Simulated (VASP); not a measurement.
# B (P6/mmm) in VASP: a series of runs, part 2 of 2

VASP 6.6.1. Earlier steps stand in the parts before.

**3. Relaxation of cell and atoms, BLYP**

This run uses another cell than the first one, of 6.55 Å³/atom, 0.940 times its volume.

INCAR

```
AGGAC    = 1.0          
AGGAX    = 1.0          
ALDAC    = 0.0          
ALDAX    = 1.0          
ALGO     = Normal         # electronic algorithm
EDIFF    = 1E-7           # SCF threshold, eV
EDIFFG   = -0.01          # ionic threshold
ENCUT    = 600            # plane-wave cutoff, eV
GGA      = B5             # functional
IBRION   = 2              # ionic algorithm
ISIF     = 3              # what is computed and relaxed
ISMEAR   = -1             # smearing method
LASPH    = True           # aspherical terms in the spheres
LCHARG   = False          # write CHGCAR
LREAL    = False          # projectors in reciprocal space
LWAVE    = False          # write WAVECAR
NELM     = 80             # most SCF steps
NSW      = 80             # ionic steps
PREC     = Accurate       # precision mode
SIGMA    = 0.1            # smearing width, eV
```

KPOINTS

```
k-points
0
Gamma
  11 11 15
```

POSCAR

```
B
1.0
    3.3333482670      0.0000000000      0.0000000000
   -1.6666741335      2.8867642789      0.0000000000
    0.0000000000      0.0000000000      2.0433424877
B
3
Direct
    0.0000000000      0.0000000000      0.0000000000
    0.3333333333      0.6666666667      0.5000000000
    0.6666666667      0.3333333333      0.5000000000
```

Potentials or basis: VASP PAW PBE potentials, release 64 (B).

The run is started by

```console
cat potpaw_PBE.64/B/POTCAR > POTCAR
mpirun -np 1 vasp_std > vasp.out
```

OUTCAR:

```text
EDIFF = 1E-7
   EDIFFG = -0.01
   ENCUT = 600
   GGA = B5
   IBRION = 2
   ISIF = 3
   ISMEAR = -1
   LASPH = True
   LREAL = False
   NELM = 80
   NSW = 80
   PREC = Accurate

 ion  position               nearest neighbor table
   1  0.000  0.000  0.000-
   2  0.333  0.667  0.500-   3 1.92   3 1.92   3 1.92
   3  0.667  0.333  0.500-   2 1.92   2 1.92   2 1.92

  LATTYP: Found a hexagonal cell.
 ALAT       =     3.3333482670
 C/A-ratio  =     0.6130000000

  Lattice vectors:

 A1 = (   3.3333482670,   0.0000000000,   0.0000000000)
 A2 = (  -1.6666741335,   2.8867642789,   0.0000000000)
 A3 = (   0.0000000000,   0.0000000000,   2.0433424877)

Analysis of symmetry for initial positions (statically):
=====================================================================
 Subroutine PRICEL returns:
 Original cell was already a primitive cell.

 Routine SETGRP: Setting up the symmetry group for a
 hexagonal supercell.

 Subroutine GETGRP returns: Found 24 space group operations
 (whereof 24 operations were pure point group operations)
 out of a pool of 24 trial point group operations.

The static configuration has the point symmetry D_6h.

Analysis of symmetry for dynamics (positions and initial velocities):
=====================================================================
 Subroutine PRICEL returns:
 Original cell was already a primitive cell.

 Routine SETGRP: Setting up the symmetry group for a
 hexagonal supercell.

 Subroutine GETGRP returns: Found 24 space group operations
 (whereof 24 operations were pure point group operations)
 out of a pool of 24 trial point group operations.

The dynamic configuration has the point symmetry D_6h.

 Subroutine INISYM returns: Found 24 space group operations
 (whereof 24 operations are pure point group operations),
 and found     1 'primitive' translations

----------------------------------------------------------------------------------------

                                     Primitive cell

  volume of cell :      19.6622

  direct lattice vectors                    reciprocal lattice vectors
     3.333348267  0.000000000  0.000000000     0.299998656  0.173204305  0.000000000
    -1.666674133  2.886764279  0.000000000     0.000000000  0.346408610  0.000000000
     0.000000000  0.000000000  2.043342488     0.000000000  0.000000000  0.489394219

  length of vectors
     3.333348267  3.333348267  2.043342488     0.346408610  0.346408610  0.489394219

  position of ions in fractional coordinates (direct lattice)
     0.000000000  0.000000000  0.000000000
     0.333333333  0.666666667  0.500000000
     0.666666667  0.333333333  0.500000000

  ion indices of the primitive-cell ions
   primitive index   ion index
                 1           1
                 2           2
                 3           3

----------------------------------------------------------------------------------------

 KPOINTS: k-points

Automatic generation of k-mesh.
 Grid dimensions read from file:
 generate k-points for:   11   11   15

 Generating k-lattice:

  Cartesian coordinates                     Fractional coordinates (reciprocal lattice)
     0.027272605  0.015745846  0.000000000     0.090909091  0.000000000  0.000000000
     0.000000000  0.031491692  0.000000000     0.000000000  0.090909091  0.000000000
[... 55 lines left out ...]
   LASPH  =      T    aspherical Exc in radial PAW
   ENCUT  =  600.0 eV  44.10 Ry    6.64 a.u.   6.66  6.66  4.08*2*pi/ulx,y,z
   NELM   =     80;   NELMIN=  2; NELMDL= -5     # of ELM steps
   EDIFF  = 0.1E-06   stopping-criterion for ELM
   LREAL  =      F    real-space projection
   EDIFFG = -.1E-01   stopping-criterion for IOM
   NSW    =     80    number of steps for IOM
   IBRION =      2    ionic relax: 0-MD 1-quasi-New 2-CG
   NFREE  =      1    steps in history (QN), initial steepest desc. (CG)
   ISIF   =      3    stress and relaxation
   ISYM   =      2    0-nonsym 1-usesym 2-fastsym
   POTIM  = 0.5000    time-step for ionic-motion
   TEBEG  =    0.0;   TEEND  =   0.0 temperature during run
   PSTRESS=    0.0 pullay stress
   NELECT =       9.0000    total number of electrons
   NUPDOWN=      -1.0000    fix difference up-down
   EMIN   =  10.00;   EMAX   =-10.00  energy-range for DOS
   EFERMI =   0.00;   METHOD = LEGACY
   ISMEAR =    -1;   SIGMA  =   0.10  broadening in eV -4-tet -1-fermi 0-gaus
   EFERMI_NEDOS =   21; number of points for ismear=-14 and -15
   IALGO  =     38    algorithm
   IMIX   =      4    mixing-type and parameters
     AMIX     =   0.40;   BMIX     =  1.00
     AMIX_MAG =   1.60;   BMIX_MAG =  1.00
  volume/ion in A,a.u.               =       6.55        44.23
  Fermi-wavevector in a.u.,A,eV,Ry     =   1.261667  2.384204 21.657789  1.591803
  Thomas-Fermi vector in A             =   2.395114
   LORBIT       =      0    0 simple, 1 ext, 2 COOP (PROOUT), +10 PAW based schemes
   GGA     = B5    functional components
   LHFCALC =     F    Hartree Fock is set to
   AEXX    =    0.0000 exact exchange contribution
   IVDW    =     0    specifies the selected vdW correction
   LEPSILON=     F    determine dielectric tensor
   LRPA    =     F    only Hartree local field effects (RPA)
 conjugate gradient relaxation of ions
 non-spin polarized calculation
  energy-cutoff  :      600.00
  volume of cell :       19.66
 maximum number of plane-waves:       686
 NGX is ok and might be reduce to    28
   NGX = 13   NGY = 13   NGZ =  9

--------------------------------------- Ionic step        1  -------------------------------------------

 number of electron       9.0000000 magnetization

 Free energy of the ion-electron system (eV)
  ---------------------------------------------------
  ext. energy  EPLUGINS =         0.00000000
  ---------------------------------------------------
  free energy    TOTEN  =       -12.42368641 eV

  energy without entropy =      -12.40022926  energy(sigma->0) =      -12.41195783

------------------------ aborting loop because EDIFF is reached ----------------------------------------

  FORCE on cell =-STRESS in cart. coord.  units (eV):
  Direction    XX          YY          ZZ          XY          YZ          ZX
  --------------------------------------------------------------------------------------
  -------------------------------------------------------------------------------------
  Total       -0.6654729     -0.6654729     -0.0162371      0.0000000     -0.0000000      0.0000000
  in kB      -54.2260257    -54.2260257     -1.3230809      0.0000000     -0.0000000      0.0000000
  external PRESSURE =     -36.5917107 kB  Pullay stress =       0.0000000 kB
[... 92 lines left out ...]
  FREE ENERGIE OF THE ION-ELECTRON SYSTEM (eV)
  ---------------------------------------------------
  free  energy   TOTEN  =       -12.4334394927 eV

  energy  without entropy=      -12.4108896154  energy(sigma->0) =      -12.42216455

 E-fermi :  10.2442     XC(G=0): -12.2323

 val. band max:       10.1226968041   @ k =   0.1818   0.0909   0.4667
 cond. band min:      10.3091128947   @ k =   0.4545   0.0909   0.4667
 fundamental gap:      0.1864160906
 Fermi energy:        10.2442361467

 k-point     1 :       0.0000    0.0000    0.0000
  band No.  band energies     occupation
      1      -8.1090      2.00000
      2       5.5946      2.00000
      3       8.6645      2.00000
      4       8.6645      2.00000
      5      10.6990      0.02097
      6      10.6990      0.02097
      7      13.7165      0.00000
      8      20.7267      0.00000
[... 243 lines left out ...]
 k-point    24 :       0.1818    0.0909    0.0667
  band No.  band energies     occupation
      1      -6.8618      2.00000
      2       3.6297      2.00000
      3       4.7987      2.00000
      4       6.4966      2.00000
      5      12.9344      0.00000
      6      14.8701      0.00000
      7      14.9622      0.00000
      8      18.3660      0.00000

 [... further k-points ...]

[... ionic steps 4 to 16 ...]

--------------------------------------- Ionic step       17  -------------------------------------------

 number of electron       9.0000001 magnetization

------------------------ aborting loop because EDIFF is reached ----------------------------------------
[... 69 lines left out ...]
--------------------------------------- Ionic step       19  -------------------------------------------

 number of electron       9.0000000 magnetization

 Free energy of the ion-electron system (eV)
  ---------------------------------------------------
  ext. energy  EPLUGINS =         0.00000000
  ---------------------------------------------------
  free energy    TOTEN  =       -14.74383016 eV

  energy without entropy =      -14.73017965  energy(sigma->0) =      -14.73700490

 E-fermi :   8.0918     XC(G=0): -11.4673

 val. band max:        8.0019328486   @ k =   0.2727   0.2727   0.0667
 cond. band min:       8.1082325257   @ k =   0.4545  -0.0000   0.1333
 fundamental gap:      0.1062996771
 Fermi energy:         8.0918429515

 k-point     1 :       0.0000    0.0000    0.0000
  band No.  band energies     occupation
      1      -8.2261      2.00000
      2       3.8074      2.00000
      3       7.0827      1.99992
      4       7.0827      1.99992
      5       9.1563      0.00005
      6       9.1563      0.00005
      7       9.6405      0.00000
      8      18.2793      0.00000
[... 283 lines left out ...]
  FREE ENERGIE OF THE ION-ELECTRON SYSTEM (eV)
  ---------------------------------------------------
  free  energy   TOTEN  =       -14.7438301555 eV

  energy  without entropy=      -14.7301796481  energy(sigma->0) =      -14.73700490

 reached required accuracy - stopping structural energy minimisation
```

It took 6.8 min on 1 thread of Intel Xeon 8259CL, shared host; peak memory 0.15 GiB.

What came out:

```yaml
Free_energy: -14.7438 eV
Relaxed_volume: 6.96 Å³/atom
Relaxed_cell: a = 2.885 Å, b = 2.885 Å, c = 2.896 Å, α = 90.00°, β = 90.00°, γ = 120.00°
Space_group_after_relaxing_to_0.05_Å: P6/mmm (No. 191)
Energy_gained_by_relaxing: 773.4 meV/atom
Ionic_steps: 19
Pressure_after_relaxing: 0.2 GPa
```

The path:
```csv
step,energy change (eV),largest force (eV/Å),pressure (GPa),volume (Å³)
1,0.0000,0.0000,-3.66,19.66
2,-0.0091,0.0000,0.46,19.24
3,-0.0098,0.0000,1.93,19.10
4,-0.0204,0.0000,2.97,19.07
5,-0.0984,0.0000,7.50,18.96
6,-0.4955,0.0000,16.22,18.62
7,-1.7701,0.0000,40.43,17.55
8,6.1660,0.0000,266.35,14.16
9,-1.7889,0.0000,53.78,17.17
10,-1.8070,0.0000,51.49,17.23
11,-1.8829,0.0000,46.25,17.48
12,-2.0685,0.0000,32.03,18.23
13,-2.2705,0.0000,9.38,19.81
14,-2.1481,0.0000,-18.46,23.24
15,-2.2982,0.0000,-1.90,20.89
16,-2.2988,0.0000,-0.76,20.77
17,-2.3102,0.0000,-0.51,20.80
18,-2.3199,0.0000,0.26,20.88
19,-2.3201,0.0000,0.15,20.87
```

Final structure:
```cif
data_structure
_symmetry_space_group_name_H-M 'P 1'
_symmetry_Int_Tables_number 1
_cell_length_a 2.8849
_cell_length_b 2.8849
_cell_length_c 2.8957
_cell_angle_alpha 90.000
_cell_angle_beta 90.000
_cell_angle_gamma 120.000
_cell_volume 20.87
loop_
_atom_site_label
_atom_site_type_symbol
_atom_site_fract_x
_atom_site_fract_y
_atom_site_fract_z
_atom_site_occupancy
B1 B 0.00000 0.00000 0.00000 1
B2 B 0.33333 0.66667 0.50000 1
B3 B 0.66667 0.33333 0.50000 1
```

Levels at points of the mesh, in eV from the Fermi level:
| k point | band 1 | band 2 | band 3 | band 4 | band 5 | band 6 | band 7 | band 8 |
| --- | --- | --- | --- | --- | --- | --- | --- | --- |
| (0.00, 0.00, 0.00) | -16.32 | -4.28 | -1.01 | -1.01 | 1.06 | 1.06 | 1.55 | 10.19 |

Caveat: the PAW data sets were made with another functional, which shifts forces and pressure a little.
